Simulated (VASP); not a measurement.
# Sr (Fm-3m) in VASP: notebook

The runs below take Sr through single point, with revPBE.

All numbers are computed with VASP 6.6.1; they aren't measurements. Logs are shortened: lines on timing, memory, paths and dates and some standing lists are left out, and cuts for length are marked.

**1. The cell of the first run**

The structure is cubic, space group Fm-3m (No. 225). Conventional cell: a = 6.125 Å, b = 6.125 Å, c = 6.125 Å, α = 90.00°, β = 90.00°, γ = 90.00°. Within 5.7 Å of Sr (site symmetry m-3m) lie 12 Sr at 4.33 Å.

**2. Single point, revPBE, non-collinear spin, zero start, spin-orbit coupling**

Contents of INCAR:

```
SYSTEM = Sr
PREC     = Accurate       ! precision mode
ENCUT    = 520            ! plane-wave cutoff, eV
EDIFF    = 1E-6           ! SCF threshold, eV
ISMEAR   = 0              ! smearing method
SIGMA    = 0.025          ! smearing width, eV
LREAL    = .FALSE.        ! projectors in reciprocal space
LASPH    = .TRUE.         ! aspherical terms in the spheres
NELM     = 150            ! most SCF steps
ALGO     = Normal         ! electronic algorithm
ISIF     = 2              ! what is computed and relaxed
LWAVE    = .FALSE.        ! write WAVECAR
LCHARG   = .FALSE.        ! write CHGCAR
LNONCOLLINEAR= .TRUE.         ! non-collinear magnetism
MAGMOM   = 0 0 0          ! initial moments
LORBIT   = 11             ! projections on sites
LSORBIT  = .TRUE.         ! spin-orbit coupling
GGA_COMPAT= .FALSE.      
LORBMOM  = .TRUE.       
GGA      = RE             ! functional
NBANDS   = 21             ! bands
```

Contents of KPOINTS:

```
regular mesh
0
G
  8 8 8
  0 0 0
```

Contents of POSCAR:

```
Sr
1.0
    0.0000000000      3.0624986004      3.0624986004
    3.0624986004      0.0000000000      3.0624986004
    3.0624986004      3.0624986004      0.0000000000
Sr
1
Direct
    0.0000000000      0.0000000000      0.0000000000
```

Potentials or basis: VASP PAW PBE potentials, release 64 (Sr_sv).

Started as:

```sh
$ cat potpaw_PBE.64/Sr_sv/POTCAR > POTCAR
$ mpirun -np 1 vasp_ncl > vasp.out
```

OUTCAR:

```text
SYSTEM = Sr
   PREC = Accurate
   ENCUT = 520
   EDIFF = 1E-6
   ISMEAR = 0
   LREAL = .FALSE.
   LASPH = .TRUE.
   NELM = 150
   ISIF = 2
   LNONCOLLINEAR = .TRUE.
   LORBIT = 11
   LSORBIT = .TRUE.
   GGA = RE

 ion  position               nearest neighbor table
   1  0.000  0.000  0.000-

  LATTYP: Found a face centered cubic cell.
 ALAT       =     6.1249972008

  Lattice vectors:

 A1 = (   0.0000000000,   3.0624986004,   3.0624986004)
 A2 = (   3.0624986004,   0.0000000000,   3.0624986004)
 A3 = (   3.0624986004,   3.0624986004,   0.0000000000)

Analysis of symmetry for initial positions (statically):
=====================================================================
 Subroutine PRICEL returns:
 Original cell was already a primitive cell.

 Routine SETGRP: Setting up the symmetry group for a
 face centered cubic supercell.

 Subroutine GETGRP returns: Found 48 space group operations
 (whereof 48 operations were pure point group operations)
 out of a pool of 48 trial point group operations.

The static configuration has the point symmetry O_h .

Analysis of symmetry for dynamics (positions and initial velocities):
=====================================================================
 Subroutine PRICEL returns:
 Original cell was already a primitive cell.

 Routine SETGRP: Setting up the symmetry group for a
 face centered cubic supercell.

 Subroutine GETGRP returns: Found 48 space group operations
 (whereof 48 operations were pure point group operations)
 out of a pool of 48 trial point group operations.

The dynamic configuration has the point symmetry O_h .

Analysis of structural, dynamic, and magnetic symmetry:
=====================================================================
 Subroutine PRICEL returns:
 Original cell was already a primitive cell.

 Routine SETGRP: Setting up the symmetry group for a
 face centered cubic supercell.

 Subroutine GETGRP returns: Found 48 space group operations
 (whereof 48 operations were pure point group operations)
 out of a pool of 48 trial point group operations.

The overall configuration has the point symmetry O_h .

 Subroutine INISYM returns: Found 48 space group operations
 (whereof 48 operations are pure point group operations),
 and found     1 'primitive' translations

----------------------------------------------------------------------------------------

                                     Primitive cell

  volume of cell :      57.4457

  direct lattice vectors                    reciprocal lattice vectors
     0.000000000  3.062498600  3.062498600    -0.163265381  0.163265381  0.163265381
     3.062498600  0.000000000  3.062498600     0.163265381 -0.163265381  0.163265381
     3.062498600  3.062498600  0.000000000     0.163265381  0.163265381 -0.163265381

  length of vectors
     4.331027055  4.331027055  4.331027055     0.282783935  0.282783935  0.282783935

  position of ions in fractional coordinates (direct lattice)
     0.000000000  0.000000000  0.000000000

  ion indices of the primitive-cell ions
   primitive index   ion index
                 1           1

----------------------------------------------------------------------------------------

 KPOINTS: regular mesh

Automatic generation of k-mesh.
 Grid dimensions read from file:
 generate k-points for:    8    8    8

 Generating k-lattice:

  Cartesian coordinates                     Fractional coordinates (reciprocal lattice)
    -0.020408173  0.020408173  0.020408173     0.125000000  0.000000000  0.000000000
     0.020408173 -0.020408173  0.020408173     0.000000000  0.125000000  0.000000000
     0.020408173  0.020408173 -0.020408173     0.000000000  0.000000000  0.125000000

  Length of vectors
     0.035347992  0.035347992  0.035347992

  Shift w.r.t. Gamma in fractional coordinates (k-lattice)
[... 47 lines left out ...]
   LNONCOLLINEAR =      T non collinear calculations
   LSORBIT =      T    spin-orbit coupling
   LASPH  =      T    aspherical Exc in radial PAW
   ENCUT  =  520.0 eV  38.22 Ry    6.18 a.u.   8.05  8.05  8.05*2*pi/ulx,y,z
   NELM   =    150;   NELMIN=  2; NELMDL= -5     # of ELM steps
   EDIFF  = 0.1E-05   stopping-criterion for ELM
   LREAL  =      F    real-space projection
   EDIFFG = 0.1E-04   stopping-criterion for IOM
   NSW    =      0    number of steps for IOM
   IBRION =     -1    ionic relax: 0-MD 1-quasi-New 2-CG
   NFREE  =      0    steps in history (QN), initial steepest desc. (CG)
   ISIF   =      2    stress and relaxation
   ISYM   =      2    0-nonsym 1-usesym 2-fastsym
   POTIM  = 0.5000    time-step for ionic-motion
   TEBEG  =    0.0;   TEEND  =   0.0 temperature during run
   PSTRESS=    0.0 pullay stress
   NELECT =      10.0000    total number of electrons
   NUPDOWN=      -1.0000    fix difference up-down
   EMIN   =  10.00;   EMAX   =-10.00  energy-range for DOS
   EFERMI =   0.00;   METHOD = LEGACY
   ISMEAR =     0;   SIGMA  =   0.03  broadening in eV -4-tet -1-fermi 0-gaus
   EFERMI_NEDOS =   21; number of points for ismear=-14 and -15
   IALGO  =     38    algorithm
   IMIX   =      4    mixing-type and parameters
     AMIX     =   0.40;   BMIX     =  1.00
     AMIX_MAG =   1.60;   BMIX_MAG =  1.00
  volume/ion in A,a.u.               =      57.45       387.66
  Fermi-wavevector in a.u.,A,eV,Ry     =   0.914090  1.727380 11.368490  0.835560
  Thomas-Fermi vector in A             =   2.038677
   LORBIT       =     11    0 simple, 1 ext, 2 COOP (PROOUT), +10 PAW based schemes
   GGA     = RE    functional components
   LHFCALC =     F    Hartree Fock is set to
   AEXX    =    0.0000 exact exchange contribution
   IVDW    =     0    specifies the selected vdW correction
   LEPSILON=     F    determine dielectric tensor
   LRPA    =     F    only Hartree local field effects (RPA)
 Gauss-broadening in eV      SIGMA  =   0.03
  energy-cutoff  :      520.00
  volume of cell :       57.45
 maximum number of plane-waves:      3144
   NGX = 17   NGY = 17   NGZ = 17

 number of electron      10.0000000 magnetization       0.0000000      0.0000000      0.0000000

 number of electron      10.0000000 magnetization      -0.0000000     -0.0000000      0.0000000

 number of electron      10.0000000 magnetization       0.0000000      0.0000000     -0.0000000

 Free energy of the ion-electron system (eV)
  ---------------------------------------------------
  ext. energy  EPLUGINS =         0.00000000
  ---------------------------------------------------
  free energy    TOTEN  =        -1.57060161 eV

  energy without entropy =       -1.57000756  energy(sigma->0) =       -1.57030458

 E-fermi :   1.4890     XC(G=0):  -7.1337

 val. band max:        1.4494195822   @ k =  -0.3750   0.3750   0.0000
 cond. band min:       1.5017446777   @ k =  -0.3750   0.2500   0.1250
 fundamental gap:      0.0523250955
 Fermi energy:         1.4889756847

 k-point     1 :       0.0000    0.0000    0.0000
  band No.  band energies     occupation
      1     -35.2200      1.00000
      2     -35.2200      1.00000
      3     -17.8950      1.00000
      4     -17.8950      1.00000
      5     -16.7505      1.00000
      6     -16.7505      1.00000
[... 565 lines left out ...]
     20       6.4678      0.00000
     21       6.5942      0.00000

 [... further k-points ...]

------------------------ aborting loop because EDIFF is reached ----------------------------------------

  FORCE on cell =-STRESS in cart. coord.  units (eV):
  Direction    XX          YY          ZZ          XY          YZ          ZX
  --------------------------------------------------------------------------------------
  -------------------------------------------------------------------------------------
  Total       -0.0324370     -0.0324370     -0.0324370     -0.0000000      0.0000000      0.0000000
  in kB       -0.9046772     -0.9046772     -0.9046772     -0.0000000      0.0000000      0.0000000
  external PRESSURE =      -0.9046772 kB  Pullay stress =       0.0000000 kB

 VOLUME and BASIS-vectors are now :
 -----------------------------------------------------------------------------
  energy-cutoff  :      520.00
  volume of cell :       57.45
      direct lattice vectors                 reciprocal lattice vectors
     0.000000000  3.062498600  3.062498600    -0.163265381  0.163265381  0.163265381
     3.062498600  0.000000000  3.062498600     0.163265381 -0.163265381  0.163265381
     3.062498600  3.062498600  0.000000000     0.163265381  0.163265381 -0.163265381

 POSITION                                       TOTAL-FORCE (eV/Angst)
 -----------------------------------------------------------------------------------
      0.00000      0.00000      0.00000         0.000000      0.000000      0.000000
 -----------------------------------------------------------------------------------
    total drift:                                0.000000      0.000000      0.000000

  FREE ENERGIE OF THE ION-ELECTRON SYSTEM (eV)
  ---------------------------------------------------
  free  energy   TOTEN  =        -1.5706016140 eV

  energy  without entropy=       -1.5700075554  energy(sigma->0) =       -1.57030458

 orbital moment (x)

 # of ion     p       d       tot
 ----------------------------------------
  1         0.000  -0.000  -0.000
 ----------------------------------------
            0.000  -0.000  -0.000

 orbital moment (y)

 # of ion     p       d       tot
 ----------------------------------------
  1         0.000   0.000   0.000
 ----------------------------------------
            0.000   0.000   0.000

 orbital moment (z)

 # of ion     p       d       tot
 ----------------------------------------
  1         0.000  -0.000  -0.000
 ----------------------------------------
            0.000  -0.000  -0.000

 Spin-Orbit-Coupling matrix elements

 Ion:    1  E_soc:     -0.1754331
 l=   1
     0.0000000    -0.0292386    -0.0292386
    -0.0292386     0.0000000    -0.0292386
    -0.0292386    -0.0292386     0.0000000
 l=   2
     0.0000000     0.0000029     0.0000000     0.0000029    -0.0000032
     0.0000029     0.0000000    -0.0000024     0.0000029    -0.0000008
     0.0000000    -0.0000024     0.0000000    -0.0000024     0.0000000
     0.0000029     0.0000029    -0.0000024     0.0000000    -0.0000008
    -0.0000032    -0.0000008     0.0000000    -0.0000008     0.0000000
 l=   3
     0.0000000     0.0000000     0.0000000     0.0000000     0.0000000     0.0000000     0.0000000
     0.0000000     0.0000000     0.0000000     0.0000000     0.0000000     0.0000000     0.0000000
     0.0000000     0.0000000     0.0000000     0.0000000     0.0000000     0.0000000     0.0000000
     0.0000000     0.0000000     0.0000000     0.0000000     0.0000000     0.0000000     0.0000000
     0.0000000     0.0000000     0.0000000     0.0000000     0.0000000     0.0000000     0.0000000
     0.0000000     0.0000000     0.0000000     0.0000000     0.0000000     0.0000000     0.0000000
     0.0000000     0.0000000     0.0000000     0.0000000     0.0000000     0.0000000     0.0000000

 total charge

# of ion       s       p       d       tot
------------------------------------------
    1        2.061   5.754   0.123   7.938

 magnetization (x)

# of ion       s       p       d       tot
------------------------------------------
    1        0.000   0.000  -0.000  -0.000

 magnetization (y)

# of ion       s       p       d       tot
------------------------------------------
    1        0.000   0.000   0.000   0.000

 magnetization (z)

# of ion       s       p       d       tot
------------------------------------------
    1        0.000  -0.000  -0.000   0.000
```

Run time: 47 s. Hardware: 1 thread of Intel Xeon Platinum 8259CL at 2.50GHz (Skylake/Cascade Lake), shared host; peak memory 0.33 GiB.

What came out:

- Free energy: -1.5706 eV
- Pressure: -0.1 GPa
- Net moment: 0.00 μB per cell
- Valence electrons inside the program's atomic spheres: Sr 7.94

Moments on the atoms (μB; x, y, z):
```
Sr  0.00 0.00 0.00
```

Caveat: the PAW data sets were made with another functional, which shifts forces and pressure a little.

**3. Single point, revPBE, non-collinear spin, zero start, spin-orbit coupling**

This run uses another cell than the first one, of 58.57 Å³/atom.

Contents of INCAR:

```
SYSTEM = Sr
PREC = Accurate ; ENCUT = 520
EDIFF = 1E-6 ; ISMEAR = 0
SIGMA = 0.025 ; LREAL = .False.
LASPH = .True. ; NELM = 150
ALGO = Normal ; ISIF = 2
LWAVE = .False. ; LCHARG = .False.
LNONCOLLINEAR = .True. ; MAGMOM = 0 0 0
LORBIT = 11 ; LSORBIT = .True.
GGA_COMPAT = .False. ; LORBMOM = .True.
GGA = RE ; NBANDS = 21
```

Contents of KPOINTS:

```
Automatic mesh
0
Gamma
  8 8 8
  0 0 0
```

Contents of POSCAR:

```
Sr
1.0
    0.0000000000      3.0823855122      3.0823855122
    3.0823855122      0.0000000000      3.0823855122
    3.0823855122      3.0823855122      0.0000000000
Sr
1
Direct
    0.0000000000      0.0000000000      0.0000000000
```

Potentials or basis: VASP PAW PBE potentials, release 64 (Sr_sv).

Started as:

```sh
$ cat potpaw_PBE.64/Sr_sv/POTCAR > POTCAR
$ mpirun -np 1 vasp_ncl > vasp.out
```

Wall time 48 s (1 thread of Intel Xeon Platinum 8259CL at 2.50GHz (Skylake/Cascade Lake), shared host); peak memory 0.32 GiB.

Results (log left out):

| Property | Result |
| --- | --- |
| Free energy | -1.5693 eV |
| Pressure | -0.3 GPa |
| Net moment | 0.00 μB per cell |
| Valence electrons inside the program's atomic spheres | Sr 7.93 |

Moments on the atoms (μB; x, y, z):
```
Sr  0.00 0.00 0.00
```

Caveat: the PAW data sets were made with another functional, which shifts forces and pressure a little.

**4. Single point, revPBE, non-collinear spin, zero start, spin-orbit coupling**

This run uses another cell than the first one, of 59.70 Å³/atom.

Contents of INCAR:

```
SYSTEM = Sr
ALGO     = Normal         ! electronic algorithm
EDIFF    = 1E-7           ! SCF threshold, eV
ENCUT    = 520            ! plane-wave cutoff, eV
GGA      = RE             ! functional
GGA_COMPAT= .FALSE.      
ISIF     = 2              ! what is computed and relaxed
ISMEAR   = 0              ! smearing method
LASPH    = .TRUE.         ! aspherical terms in the spheres
LCHARG   = .TRUE.         ! write CHGCAR
LORBIT   = 11             ! projections on sites
LORBMOM  = .TRUE.       
LREAL    = .FALSE.        ! projectors in reciprocal space
LSORBIT  = .TRUE.         ! spin-orbit coupling
LVHAR    = .TRUE.       
LWAVE    = .FALSE.        ! write WAVECAR
MAGMOM   = 0 0 0          ! initial moments
NBANDS   = 21             ! bands
NELM     = 150            ! most SCF steps
PREC     = Accurate       ! precision mode
SIGMA    = 0.025          ! smearing width, eV
```

Contents of KPOINTS:

```
k-points
0
G
  8 8 8
  0 0 0
```

Contents of POSCAR:

```
Sr
1.0
    0.0000000000      3.1020190703      3.1020190703
    3.1020190703      0.0000000000      3.1020190703
    3.1020190703      3.1020190703      0.0000000000
Sr
1
Direct
    0.0000000000      0.0000000000      0.0000000000
```

Started as:

```sh
$ cat potpaw_PBE.64/Sr_sv/POTCAR > POTCAR
$ mpirun -np 1 vasp_ncl > vasp.out
```

Run time: 85 s. Hardware: 1 thread of Intel Xeon Platinum 8259CL at 2.50GHz (Skylake/Cascade Lake), shared host; peak memory 0.39 GiB.

The run converged. Its results:

```yaml
Free_energy: -1.5668 eV
Pressure: -0.4 GPa
Net_moment: 0.00 μB per cell
Valence_electrons_inside_the_program's_atomic_spheres: Sr 7.93
```

Moments on the atoms (μB; x, y, z):
```
Sr  0.00 0.00 0.00
```

Caveat: the PAW data sets were made with another functional, which shifts forces and pressure a little.

**5. The runs side by side**

```csv
cell,pressure (GPa),moment (μB)
"a = 4.331 Å, angles 60.0°, 1 atom",-0.1,0.00
"a = 4.359 Å, angles 60.0°, 1 atom",-0.3,0.00
"a = 4.387 Å, angles 60.0°, 1 atom",-0.4,0.00
```

Alike in all rows: task single point; level revPBE; potentials or basis VASP PAW PBE potentials, release 64 (Sr_sv); spin non-collinear, zero start, SOC; k mesh 8 × 8 × 8; cutoff (eV) 520; smearing gaussian 0.025 eV.

Caveats: the PAW data sets were made with another functional, which shifts forces and pressure a little.

Total energies depend on the potentials used, so only differences within one code and one set of settings carry meaning.
